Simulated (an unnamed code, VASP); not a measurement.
## In3Se in VASP and in the unnamed code

File INCAR:

```
SYSTEM = In3Se
PREC     = Accurate       ! precision mode
ENCUT    = 520            ! plane-wave cutoff, eV
EDIFF    = 1E-6           ! SCF threshold, eV
ISMEAR   = 0              ! smearing method
SIGMA    = 0.1            ! smearing width, eV
LREAL    = .FALSE.        ! projectors in reciprocal space
LASPH    = .TRUE.         ! aspherical terms in the spheres
NELM     = 60             ! most SCF steps
ALGO     = Normal         ! electronic algorithm
ISIF     = 2              ! what is computed and relaxed
LWAVE    = .FALSE.        ! write WAVECAR
LCHARG   = .FALSE.        ! write CHGCAR
GGA      = PS             ! functional
NBANDS   = 30             ! bands
```

KPOINTS

```
regular mesh
0
G
  6 6 6
  0 0 0
```

File POSCAR:

```
In3Se
1.0
    4.7937309883     -0.0010392344      0.0035528640
   -0.0010392344      4.8027233654     -0.0167690621
    0.0035528640     -0.0167690621      4.7742928897
In Se
3 1
Direct
   -0.0016971394      0.5059387232      0.4904018631
    0.4916757581     -0.0037270354      0.4923255439
    0.4998088013      0.4980509728     -0.0035194149
   -0.0060098120     -0.0035348163     -0.0103759147
```

Input for the unnamed code:

```yaml
crystal:
  lattice:
    - [4.7937309883, -0.0010392344, 0.003552864]
    - [-0.0010392344, 4.8027233654, -0.0167690621]
    - [0.003552864, -0.0167690621, 4.7742928897]
  atoms:
    - { symbol: In, position: [-0.0016971394, 0.5059387232, 0.4904018631] }
    - { symbol: In, position: [0.4916757581, -0.0037270354, 0.4923255439] }
    - { symbol: In, position: [0.4998088013, 0.4980509728, -0.0035194149] }
    - { symbol: Se, position: [-0.006009812, -0.0035348163, -0.0103759147] }
basis:
  ecutwfc: 600
kpoints:
  mp_grid: { grid: [6, 6, 6] }
hamiltonian:
  xc: pbesol
scf:
  occupations: { method: gaussian, width: 0.1 }
output:
  forces: true
  stress: true
  eigenvalues: true
```

Change from the starting cell: ecut displaced: 600 eV.

Alike in both runs: task single point; functional PBEsol; k mesh 6 × 6 × 6; occupations gaussian, width 0.1 eV; no spin polarisation.

|  | VASP | unnamed code |
| --- | --- | --- |
| version | VASP 6.6.1 | unnamed code |
| potentials or method | VASP PAW PBE potentials, release 64 (In_d, Se), cutoff 520 eV | scalar-relativistic, plane waves, PAW |
| valence electrons in the cell | 45 | 55 |

|  | VASP | unnamed code | unnamed code less VASP |
| --- | --- | --- | --- |
| gap on the k mesh at the Fermi level (eV) | none | none | - |
| pressure (GPa) | -2.7 | -2.7 | +0.02 |
| rms of the force components (eV/Å) | 0.029 | 0.029 | 0.0000 |

VASP's potentials were made for PBE, not for PBEsol. Atom by atom the forces differ by 0.000 eV/Å (rms over components). A gap of «none» marks a metal or a gap that the smearing closes. The functional is the same, so the differences come from potentials, cutoffs and numerics. VASP's potentials hold 45 valence electrons a cell and the unnamed code's 55, so a difference there can come from the potentials and not from the codes.

Time and hardware:

- unnamed code: 55 s of wall time on 1 thread of an Arm Neoverse V2, started by `dft run input.yaml --threads 1 --pin off --max-ram 2560MiB --backend cpu --events-out ev --progress --plain --runs-dir out`.

Each run was timed once on a host shared with other jobs, which can slow it. A run may also have computed things that aren't shown. The unnamed code was a development build.
